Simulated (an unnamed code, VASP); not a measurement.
One calculation of NiO, two programs

```
Ni O
1.0
     0.00000    2.12617    2.12617
     2.12617    0.00000    2.12617
     4.24935    4.24935    0.00299
Ni O
2 2
Direct
  0.00000 0.00000 0.00000
  0.00000 0.00000 0.50000
  0.50000 0.50000 0.25000
  0.50000 0.50000 0.75000
```

Alike in both runs: task single point; functional PBEsol; k mesh 10 × 10 × 5; occupations gaussian, width 0.05 eV; collinear spin; Hubbard terms Ni d U = 6.2 eV.

```csv
,VASP,unnamed code
version,VASP 6.6.1,unnamed code
potentials or method,"VASP PAW PBE potentials, release 64 (Ni, O)","scalar-relativistic, plane waves, PAW"
plane-wave cutoff (eV),520,420
valence electrons in the cell,32,48
```

The unnamed code gave:

| Item | Value |
| --- | --- |
| pressure (GPa) | -9.3 |
| net moment per atom (μB) | 0.00 |
| size of the moment on the site where the two differ most (μB) | 1.67 |

Question: Which values does VASP return?

Answer: Pressure (GPa): -17.4; net moment per atom (μB): 0.00; size of the moment on the site where the two differ most (μB): 1.74.

VASP's potentials were made for PBE, not for PBEsol. Site moments also hang on the region over which each program counts them. The programs project onto different local orbitals, so the same U acts differently, and such runs can settle in different states. VASP's potentials hold 32 valence electrons a cell and the unnamed code's 48, so a difference there can come from the potentials and not from the codes.

Time and hardware:

|  | VASP | unnamed code |
| --- | --- | --- |
| wall time | not given | 7.2 s |
| run on | 1 core | 4 threads |
| processor | Intel Xeon 6975P-C (Granite Rapids) | Arm Neoverse V2 |
| launch command | `mpirun -np 1 vasp_std > vasp.out` | `dft run input.yaml --threads 4 --pin off --max-ram 7168MiB --backend cpu --events-out ev --progress --plain --runs-dir out` |

Each time is that of a single run on a shared host, so it is rough. A time includes anything else that the run computed. The unnamed code was a development build.
